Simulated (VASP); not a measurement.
Wanted: the native input for a VASP 6.6.1 run.

- Task: single point
- Functional: PBEsol
- Potentials or basis: VASP PAW PBE potentials, release 64 (Li_sv, O)
- Cutoff: 750 eV
- k mesh: 9 × 9 × 9
- Occupations: fermi-dirac, width 0.03 eV
- Spin: no spin polarisation
- Dipole correction: no
- Further INCAR settings: ALGO = Normal; EDIFF = 1e-06; NBANDS = 13

The structure of Li2O lies in POSCAR:

```
Li2O
1.0
    0.0230950000      2.3210475000      2.3210475000
    2.3210475000      0.0230950000      2.3210475000
    2.3210475000      2.3210475000      0.0230950000
Li O
2 1
Direct
    0.2500000000      0.2500000000      0.2500000000
    0.7500000000      0.7500000000      0.7500000000
    0.0000000000      0.0000000000      0.0000000000
```

This cell differs from its parent crystal: equal xy, yz and zx shear strains of +1 %.

The input as run:

INCAR

```
PREC = Accurate
ENCUT = 750
EDIFF = 1E-6
ISMEAR = -1
SIGMA = 0.03
LREAL = False
LASPH = True
NELM = 120
ALGO = Normal
ISIF = 2
LWAVE = False
LCHARG = True
GGA = PS
LELF = True
LVHAR = True
NBANDS = 13
GGA_COMPAT = False
```

KPOINTS

```
regular mesh
0
Gamma
  9 9 9
```

Potentials or basis: VASP PAW PBE potentials, release 64 (Li_sv, O).

Launch:

```bash
$ cat potpaw_PBE.64/Li_sv/POTCAR potpaw_PBE.64/O/POTCAR > POTCAR
$ mpirun -np 1 vasp_std > vasp.out
```

It gave:

* Pressure: -1.9 GPa
* Band gap on the k mesh: 4.91 eV (least direct gap 5.14 eV)

Caveat: the cell differs from its parent crystal (equal xy, yz and zx shear strains of +1 %); the PAW data sets were made with another functional, which shifts forces and pressure a little.

Wall time 41 s on 1 thread of Intel(R) Xeon(R) Platinum 8259CL CPU @ 2.50GHz (Skylake/Cascade Lake), with other jobs on the host, peak memory 0.18 GiB.
